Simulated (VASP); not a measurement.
# GeH2W8C8 in VASP: single point with PBE

Aim: the single point of GeH2W8C8 with PBE.

Everything below comes from runs of VASP 6.6.1. Logs are shortened: lines on timing, memory, paths and dates and some standing lists are left out, and cuts for length are marked.

## (1) The cell of the first run

The cell holds a slab with vacuum, 19 atoms: a = 5.696 Å, b = 5.696 Å, c = 16.196 Å, α = 90.00°, β = 90.00°, γ = 120.00°.

## (2) Single point, PBE

INCAR

```
SYSTEM = GeH2W8C8
ALGO = Normal ; EDIFF = 1E-7
ENCUT = 520 ; GGA = PE
ISIF = 2 ; ISMEAR = 0
LASPH = .True. ; LCHARG = .True.
LELF = .True. ; LREAL = Auto
LVHAR = .True. ; LWAVE = .False.
NBANDS = 95 ; NELM = 60
PREC = Accurate ; SIGMA = 0.05
```

KPOINTS

```
k-points
0
Gamma
  4 4 1
  0 0 0
```

POSCAR

```
GeH2W8C8
1.0
    5.6955400000      0.0000000000      0.0000000000
   -2.8477700000      4.9324820000      0.0000000000
    0.0000000000      0.0000000000     16.1959050000
W C Ge H
8 8 1 2
Direct
    0.0000000000      0.0000000000      0.0617440000
   -0.0005336375     -0.0002153925      0.2411301196
    0.0000000200      0.5000000300      0.0617440000
    0.0000799240      0.5000714035      0.2338048883
    0.5000000000      0.0000000000      0.0617440000
    0.5003435006     -0.0001925547      0.2411035025
    0.5000000200      0.5000000300      0.0617440000
    0.5003821252      0.5007168622      0.2411181783
    0.3333269225      0.1667472886      0.1468753537
    0.3333595727      0.1669300218      0.3217042402
    0.3355617137      0.6678087325      0.1442364575
    0.3323200097      0.6663323373      0.3185425412
    0.8322570880      0.1644739444      0.1442286813
    0.8338553118      0.1678770112      0.3185065588
    0.8323165112      0.6677829009      0.1442418178
    0.8338790732      0.6663145547      0.3186747865
   -0.0001500993      0.5003994451      0.3886801429
    0.3337228917      0.1672802061      0.3891189646
    0.0009416249      0.4976286973      0.4824107348
```

Potentials or basis: VASP PAW PBE potentials, release 64 (W_sv, C, Ge_d, H).

Command:

```bash
> cat potpaw_PBE.64/W_sv/POTCAR potpaw_PBE.64/C/POTCAR potpaw_PBE.64/Ge_d/POTCAR potpaw_PBE.64/H/POTCAR > POTCAR
> mpirun -np 1 vasp_std > vasp.out
```

OUTCAR:

```text
SYSTEM = GeH2W8C8
   EDIFF = 1E-7
   ENCUT = 520
   GGA = PE
   ISIF = 2
   ISMEAR = 0
   LASPH = .True.
   LREAL = Auto
   NELM = 60
   PREC = Accurate

 ion  position               nearest neighbor table
   1  0.000  0.000  0.062-  13 2.11  15 2.11   9 2.15   7 2.85   3 2.85   3 2.85   5 2.85   5 2.85
                             7 2.85   2 2.91
   2  0.999  1.000  0.241-  14 2.07  16 2.07  10 2.10   9 2.25  13 2.27  15 2.27   8 2.84   6 2.84
                             4 2.85   4 2.85   6 2.85   8 2.85   1 2.91
   3  0.000  0.500  0.062-  15 2.13  13 2.13  11 2.13   4 2.79   5 2.85   1 2.85   1 2.85   7 2.85
                             7 2.85   5 2.85
   4  0.000  0.500  0.234-  14 2.14  12 2.14  16 2.14  15 2.20  11 2.20  13 2.20  17 2.51   3 2.79
                             8 2.85   2 2.85   6 2.85   6 2.85   8 2.85   2 2.85
   5  0.500  0.000  0.062-  11 2.11  13 2.11   9 2.15   3 2.85   7 2.85   7 2.85   1 2.85   1 2.85
                             3 2.85   6 2.90
   6  0.500  1.000  0.241-  14 2.07  12 2.07  10 2.10   9 2.25  13 2.27  11 2.27   8 2.84   2 2.84
                             4 2.85   4 2.85   2 2.85   8 2.85   5 2.90
   7  0.500  0.500  0.062-  11 2.11  15 2.11   9 2.15   1 2.85   5 2.85   5 2.85   3 2.85   3 2.85
                             1 2.85   8 2.91
   8  0.500  0.501  0.241-  12 2.07  16 2.07  10 2.10   9 2.25  11 2.27  15 2.27   2 2.84   6 2.84
                             4 2.85   4 2.85   6 2.85   2 2.85   7 2.91
   9  0.333  0.167  0.147-   7 2.15   1 2.15   5 2.15   2 2.25   6 2.25   8 2.25
  10  0.333  0.167  0.322-  18 1.09   8 2.10   2 2.10   6 2.10
  11  0.336  0.668  0.144-   5 2.11   7 2.11   3 2.13   4 2.20   8 2.27   6 2.27
  12  0.332  0.666  0.319-  17 1.99   6 2.07   8 2.07   4 2.14
  13  0.832  0.164  0.144-   1 2.11   5 2.11   3 2.13   4 2.20   6 2.27   2 2.27
  14  0.834  0.168  0.319-  17 2.00   6 2.07   2 2.07   4 2.14
  15  0.832  0.668  0.144-   1 2.11   7 2.11   3 2.13   4 2.20   8 2.27   2 2.27
  16  0.834  0.666  0.319-  17 1.99   2 2.07   8 2.07   4 2.14
  17  1.000  0.500  0.389-  19 1.52  16 1.99  12 1.99  14 2.00   4 2.51
  18  0.334  0.167  0.389-  10 1.09
  19  0.001  0.498  0.482-  17 1.52

  LATTYP: Found a hexagonal cell.
 ALAT       =     5.6955400000
 C/A-ratio  =     2.8436118437

  Lattice vectors:

 A1 = (   5.6955400000,   0.0000000000,   0.0000000000)
 A2 = (  -2.8477700000,   4.9324820000,   0.0000000000)
 A3 = (   0.0000000000,   0.0000000000,  16.1959050000)

Analysis of symmetry for initial positions (statically):
=====================================================================
 Subroutine PRICEL returns:
 Original cell was already a primitive cell.

 Routine SETGRP: Setting up the symmetry group for a
 hexagonal supercell.

 Subroutine GETGRP returns: Found  1 space group operations
 (whereof  1 operations were pure point group operations)
 out of a pool of 24 trial point group operations.

The static configuration has the point symmetry C_1 .

Analysis of symmetry for dynamics (positions and initial velocities):
=====================================================================
 Subroutine PRICEL returns:
 Original cell was already a primitive cell.

 Routine SETGRP: Setting up the symmetry group for a
 hexagonal supercell.

 Subroutine GETGRP returns: Found  1 space group operations
 (whereof  1 operations were pure point group operations)
 out of a pool of 24 trial point group operations.

The dynamic configuration has the point symmetry C_1 .

 Subroutine INISYM returns: Found  1 space group operations
 (whereof  1 operations are pure point group operations),
 and found     1 'primitive' translations

----------------------------------------------------------------------------------------

                                     Primitive cell

  volume of cell :     454.9940

  direct lattice vectors                    reciprocal lattice vectors
     5.695540000  0.000000000  0.000000000     0.175575977  0.101368844  0.000000000
    -2.847770000  4.932482000  0.000000000     0.000000000  0.202737689  0.000000000
     0.000000000  0.000000000 16.195905000     0.000000000  0.000000000  0.061744003

  length of vectors
     5.695540000  5.695539716 16.195905000     0.202737679  0.202737689  0.061744003

  position of ions in fractional coordinates (direct lattice)
     0.000000000  0.000000000  0.061744000
     0.999466363  0.999784607  0.241130120
     0.000000020  0.500000030  0.061744000
     0.000079924  0.500071404  0.233804888
     0.500000000  0.000000000  0.061744000
     0.500343501  0.999807445  0.241103503
[... 11 lines left out ...]
     0.333722892  0.167280206  0.389118965
     0.000941625  0.497628697  0.482410735

  ion indices of the primitive-cell ions
   primitive index   ion index
                 1           1
                 2           2
                 3           3
                 4           4
                 5           5
                 6           6
[... 11 lines left out ...]
                18          18
                19          19

----------------------------------------------------------------------------------------

 KPOINTS: k-points

Automatic generation of k-mesh.
 Grid dimensions read from file:
 generate k-points for:    4    4    1

 Generating k-lattice:

  Cartesian coordinates                     Fractional coordinates (reciprocal lattice)
     0.043893994  0.025342211  0.000000000     0.250000000  0.000000000  0.000000000
     0.000000000  0.050684422  0.000000000     0.000000000  0.250000000  0.000000000
     0.000000000  0.000000000  0.061744003     0.000000000  0.000000000  1.000000000

  Length of vectors
     0.050684420  0.050684422  0.061744003

  Shift w.r.t. Gamma in fractional coordinates (k-lattice)
     0.000000000  0.000000000  0.000000000

 Subroutine IBZKPT returns following result:
 ===========================================

 Found     10 irreducible k-points:

 Following reciprocal coordinates:
            Coordinates               Weight
  0.000000  0.000000  0.000000      1.000000
  0.250000  0.000000  0.000000      2.000000
  0.000000  0.250000  0.000000      2.000000
 -0.250000  0.250000  0.000000      2.000000
  0.500000  0.000000  0.000000      1.000000
  0.000000  0.500000  0.000000      1.000000
  0.500000  0.500000  0.000000      1.000000
  0.250000  0.250000  0.000000      2.000000
 -0.250000  0.500000  0.000000      2.000000
  0.500000  0.250000  0.000000      2.000000
   k-points           NKPTS =     10   k-points in BZ     NKDIM =     10   number of bands    NBANDS=     95
   number of dos      NEDOS =    301   number of ions     NIONS =     19
   total plane-waves  NPLWV = 211680
   dimension x,y,z NGX =    42 NGY =   42 NGZ =  120
   dimension x,y,z NGXF=    84 NGYF=   84 NGZF=  240
   ions per type =               8   8   1   2
   NGX,Y,Z   is equivalent  to a cutoff of  12.26, 12.26, 12.32 a.u.
   NGXF,Y,Z  is equivalent  to a cutoff of  24.52, 24.52, 24.64 a.u.
 SYSTEM =  GeH2W8C8
   PREC   = accura    normal or accurate (medium, high low for compatibility)
   ISTART =      0    job   : 0-new  1-cont  2-samecut
   ICHARG =      2    charge: 1-file 2-atom 10-const
   ISPIN  =      1    spin polarized calculation?
   LNONCOLLINEAR =      F non collinear calculations
   LSORBIT =      F    spin-orbit coupling
   LASPH  =      T    aspherical Exc in radial PAW
   ENCUT  =  520.0 eV  38.22 Ry    6.18 a.u.  10.59 10.59 30.11*2*pi/ulx,y,z
   NELM   =     60;   NELMIN=  2; NELMDL= -5     # of ELM steps
   EDIFF  = 0.1E-06   stopping-criterion for ELM
   LREAL  =      T    real-space projection
   EDIFFG = 0.1E-05   stopping-criterion for IOM
   NSW    =      0    number of steps for IOM
   IBRION =     -1    ionic relax: 0-MD 1-quasi-New 2-CG
   NFREE  =      0    steps in history (QN), initial steepest desc. (CG)
   ISIF   =      2    stress and relaxation
   ISYM   =      2    0-nonsym 1-usesym 2-fastsym
   POTIM  = 0.5000    time-step for ionic-motion
   TEBEG  =    0.0;   TEEND  =   0.0 temperature during run
   PSTRESS=    0.0 pullay stress
   NELECT =     160.0000    total number of electrons
   NUPDOWN=      -1.0000    fix difference up-down
   EMIN   =  10.00;   EMAX   =-10.00  energy-range for DOS
   EFERMI =   0.00;   METHOD = LEGACY
   ISMEAR =     0;   SIGMA  =   0.05  broadening in eV -4-tet -1-fermi 0-gaus
   EFERMI_NEDOS =   21; number of points for ismear=-14 and -15
   IALGO  =     38    algorithm
   IMIX   =      4    mixing-type and parameters
     AMIX     =   0.40;   BMIX     =  1.00
     AMIX_MAG =   1.60;   BMIX_MAG =  1.00
  volume/ion in A,a.u.               =      23.95       161.60
  Fermi-wavevector in a.u.,A,eV,Ry     =   1.155526  2.183627 18.167039  1.335240
  Thomas-Fermi vector in A             =   2.292154
   LORBIT       =      0    0 simple, 1 ext, 2 COOP (PROOUT), +10 PAW based schemes
   GGA     = PE    functional components
   LHFCALC =     F    Hartree Fock is set to
   AEXX    =    0.0000 exact exchange contribution
   IVDW    =     0    specifies the selected vdW correction
   LEPSILON=     F    determine dielectric tensor
   LRPA    =     F    only Hartree local field effects (RPA)
 non-spin polarized calculation
 Gauss-broadening in eV      SIGMA  =   0.05
  energy-cutoff  :      520.00
  volume of cell :      454.99
 maximum number of plane-waves:     12277
   NGX = 21   NGY = 21   NGZ = 61

 number of electron     159.9999999 magnetization

 Free energy of the ion-electron system (eV)
  ---------------------------------------------------
  ext. energy  EPLUGINS =         0.00000000
  ---------------------------------------------------
  free energy    TOTEN  =      -176.07647385 eV

  energy without entropy =     -176.06468037  energy(sigma->0) =     -176.07057711

 E-fermi :   1.5144     XC(G=0):  -6.8311

 val. band max:        1.4669177768   @ k =   0.2500   0.2500   0.0000
 cond. band min:       1.5548770571   @ k =   0.0000   0.2500   0.0000
 fundamental gap:      0.0879592803
 Fermi energy:         1.5143659462

 k-point     1 :       0.0000    0.0000    0.0000
  band No.  band energies     occupation
      1     -72.2666      2.00000
      2     -72.1939      2.00000
      3     -72.1939      2.00000
      4     -72.1914      2.00000
      5     -72.0566      2.00000
      6     -71.8299      2.00000
[... 939 lines left out ...]
     91       4.6873      0.00000
     92       4.9499      0.00000
 [bands above 92 left out]

------------------------ aborting loop because EDIFF is reached ----------------------------------------

  FORCE on cell =-STRESS in cart. coord.  units (eV):
  Direction    XX          YY          ZZ          XY          YZ          ZX
  --------------------------------------------------------------------------------------
  -------------------------------------------------------------------------------------
  Total       15.8165425     15.8603348      0.8319484      0.0149249     -0.0211676     -0.0073394
  in kB       55.6950373     55.8492437      2.9295530      0.0525554     -0.0745380     -0.0258442
  external PRESSURE =      38.1579447 kB  Pullay stress =       0.0000000 kB

 VOLUME and BASIS-vectors are now :
 -----------------------------------------------------------------------------
  energy-cutoff  :      520.00
  volume of cell :      454.99
      direct lattice vectors                 reciprocal lattice vectors
     5.695540000  0.000000000  0.000000000     0.175575977  0.101368844  0.000000000
    -2.847770000  4.932482000  0.000000000     0.000000000  0.202737689  0.000000000
     0.000000000  0.000000000 16.195905000     0.000000000  0.000000000  0.061744003

 POSITION                                       TOTAL-FORCE (eV/Angst)
 -----------------------------------------------------------------------------------
      0.00000      0.00000      1.00000         0.068557      0.041350      0.181482
      2.84534      4.93142      3.90532        -0.005994     -0.002129     -0.019457
     -1.42388      2.46624      1.00000         0.001062      0.001218     -0.770702
     -1.42363      2.46659      3.78668        -0.002340     -0.000120     -0.016632
      2.84777      0.00000      1.00000        -0.068402      0.041955      0.179101
      0.00250      4.93153      3.90489         0.002481     -0.002877     -0.017313
[... 11 lines left out ...]
      1.42436      0.82511      6.30213        -0.000350     -0.004538      0.013641
     -1.41177      2.45454      7.81308        -0.001525      0.002192     -0.004924
 -----------------------------------------------------------------------------------
    total drift:                               -0.001483      0.000936     -0.007002

  FREE ENERGIE OF THE ION-ELECTRON SYSTEM (eV)
  ---------------------------------------------------
  free  energy   TOTEN  =      -176.0764738505 eV

  energy  without entropy=     -176.0646803706  energy(sigma->0) =     -176.07057711
```

Wall time 39 min (1 thread of Oxide Virtual Turin-like, shared host); peak memory 0.62 GiB.

What came out:

| Property | Result |
| --- | --- |
| Free energy | -176.0765 eV |
| Largest force | 0.771 eV/Å |
| Band gap on the k mesh | zero (bands 80 and 81 overlap by 0.62 eV) |

Forces on the atoms (eV/Å):
```
W    0.069  0.041  0.181
W   -0.006 -0.002 -0.019
W    0.001  0.001 -0.771
W   -0.002  0.000 -0.017
W   -0.068  0.042  0.179
W    0.002 -0.003 -0.017
W    0.001 -0.076  0.182
W   -0.002  0.004 -0.018
C    0.002  0.001 -0.023
C    0.000  0.001  0.043
C    0.006  0.001 -0.001
C    0.002 -0.002  0.086
C    0.000 -0.006  0.002
C    0.003 -0.003  0.084
C   -0.004  0.001  0.001
C   -0.001 -0.001  0.085
Ge   0.001  0.002  0.013
H    0.000 -0.005  0.014
H   -0.002  0.002 -0.005
```

Caveat: there is no dipole correction, which matters where the two faces differ; spin-orbit coupling is left out, which moves the levels of the heavy elements.

The gap in the log of VASP goes by the Fermi energy; the results here count the filled bands.